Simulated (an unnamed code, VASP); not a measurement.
Given: the input of a run of VASP 6.6.1 on AlCo3.

INCAR

```
ALGO = Normal ; EDIFF = 1E-6
ENCUT = 600 ; GGA = PS
GGA_COMPAT = False ; ISIF = 2
ISMEAR = -1 ; ISPIN = 2
LASPH = True ; LCHARG = False
LMAXMIX = 4 ; LORBIT = 11
LREAL = False ; LWAVE = False
MAGMOM = 2 2 2 0 ; NBANDS = 39
NELM = 200 ; PREC = Accurate
SIGMA = 0.05
```

The input KPOINTS:

```
k-points
0
Gamma
  8 8 8
```

POSCAR

```
AlCo3
1.0
    3.5986238423      0.0000000000      0.0000000000
    0.0000000000      3.5986238423      0.0000000000
    0.0000000000      0.0000000000      3.5986238423
Co Al
3 1
Direct
    0.0000000000      0.5000000000      0.5000000000
    0.5000000000      0.0000000000      0.5000000000
    0.5000000000      0.5000000000      0.0000000000
    0.0000000000      0.0000000000      0.0000000000
```

Potentials or basis: VASP PAW PBE potentials, release 64 (Co_sv, Al).

Launch:

```bash
$ cat potpaw_PBE.64/Co_sv/POTCAR potpaw_PBE.64/Al/POTCAR > POTCAR
$ mpirun -np 1 vasp_std > vasp.out
```

**Question.** Set up the same calculation for the unnamed code. Potentials there: unnamed-code PAW.

**Answer.** As run (the cutoff follows the program's own potentials):

The input input.yaml:

```yaml
crystal:
  lattice:
    - [3.5986238423, 0.0, 0.0]
    - [0.0, 3.5986238423, 0.0]
    - [0.0, 0.0, 3.5986238423]
  atoms:
    - { symbol: Co, position: [0.0, 0.5, 0.5], spin: 2.0 }
    - { symbol: Co, position: [0.5, 0.0, 0.5], spin: 2.0 }
    - { symbol: Co, position: [0.5, 0.5, 0.0], spin: 2.0 }
    - { symbol: Al, position: [0.0, 0.0, 0.0] }
hamiltonian:
  xc: pbesol
  pseudopotentials: { kind: paw }
magnetization:
  spin_polarized: true
kpoints:
  mp_grid: { grid: [8, 8, 8] }
scf:
  occupations: { method: fermi_dirac, width: 0.05 }
output:
  forces: true
  stress: true
  eigenvalues: true
```

Potentials or basis: unnamed-code PAW.

Run with:

```console
$ dft run input.yaml --threads 1 --pin off --max-ram 3584MiB --backend cpu --events-out ev --progress --plain --runs-dir out
```

Both were run:

|  | VASP | unnamed code | unnamed code less VASP |
| --- | --- | --- | --- |
| gap on the k mesh at the Fermi level (eV) | none | none | - |
| pressure (GPa) | -13.1 | -10.7 | +2.34 |
| net moment per atom (μB) | 0.97 | 0.97 | +0.002 |
| size of the moment on the site where the two differ most (μB) | 1.33 | 1.35 | +0.024 |

VASP's potentials were made for PBE, not for PBEsol. Site moments also hang on the region over which each program counts them. A gap of «none» marks a metal or a gap that the smearing closes.

Run times:

|  | VASP | unnamed code |
| --- | --- | --- |
| wall time | not given | 7.3 s |
| run on | 1 core | 1 thread |
| processor | Intel Xeon 6975P-C (Granite Rapids) | Intel Xeon at 2.3 GHz |
| launch command | `mpirun -np 1 vasp_std > vasp.out` | `dft run input.yaml --threads 1 --pin off --max-ram 3584MiB --backend cpu --events-out ev --progress --plain --runs-dir out` |

Each run was timed once on a shared host, so it is rough. A run may also have computed things that aren't shown. The unnamed code was a development build. These times show the scale of the cost.
